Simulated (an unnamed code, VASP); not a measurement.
N: VASP beside the unnamed code

```
N
1.0
     5.56052    0.00000    0.00000
     0.00000    5.56052    0.00000
     0.00000    0.00000    5.56052
N
8
Direct
  0.05740 0.44260 0.55740
  0.44260 0.55740 0.05740
  0.55740 0.05740 0.44260
  0.94260 0.94260 0.94260
  0.94260 0.55740 0.44260
  0.55740 0.44260 0.94260
  0.44260 0.94260 0.55740
  0.05740 0.05740 0.05740
```

Alike in both runs: task relaxation of cell and atoms; functional PBEsol; k mesh 5 × 5 × 5; occupations fermi-dirac, width 0.05 eV; no spin polarisation.

|  | VASP | unnamed code |
| --- | --- | --- |
| version | VASP 6.6.1 | unnamed code |
| potentials or method | VASP PAW PBE potentials, release 64 (N) | unnamed-code PAW |
| plane-wave cutoff (eV) | 600 | 420 |
| valence electrons in the cell | 40 | 40 |

The unnamed code gave:

| Property | Result |
| --- | --- |
| gap on the k mesh at the Fermi level, each at its own relaxed structure (eV) | 7.68 |
| relaxed volume (Å³/atom) | 28.50 |
| relaxed length of the cell vector where the two differ most in proportion (Å) | 6.109 |

What did VASP give for the same quantities?

gap on the k mesh at the Fermi level, each at its own relaxed structure (eV): 7.34; relaxed volume (Å³/atom): 24.59; relaxed length of the cell vector where the two differ most in proportion (Å): 5.816.

VASP's potentials were made for PBE, not for PBEsol. One of these differences is far larger than is usual between the two programs; its cause wasn't traced.

Noted on VASP's run: the standard files for N, O and F lose accuracy on very short bonds. Noted on the unnamed code's run: the volume moved by over 15 %; odd divisions of the mesh miss points on the zone boundary, where band edges often lie, so the gap on the mesh can be too wide; the plane-wave basis is chosen anew once the cell has moved, so the energies of steps on either side of that aren't comparable.

How long it took:

|  | VASP | unnamed code |
| --- | --- | --- |
| wall time | not given | 4.9 s |
| run on | 1 core | 4 threads |
| processor | Intel Xeon Platinum 8259CL (Skylake/Cascade Lake) | AMD EPYC 9R45 (Zen 5) |
| launch command | `mpirun -np 1 vasp_std > vasp.out` | `dft run input.yaml --threads 4 --pin off --max-ram 11264MiB --backend cpu --events-out ev --progress --plain --runs-dir out` |

Each run was timed once on a shared host, so it is rough. The unnamed code's time covers its whole relaxation, of 17 steps. The unnamed code was a development build.
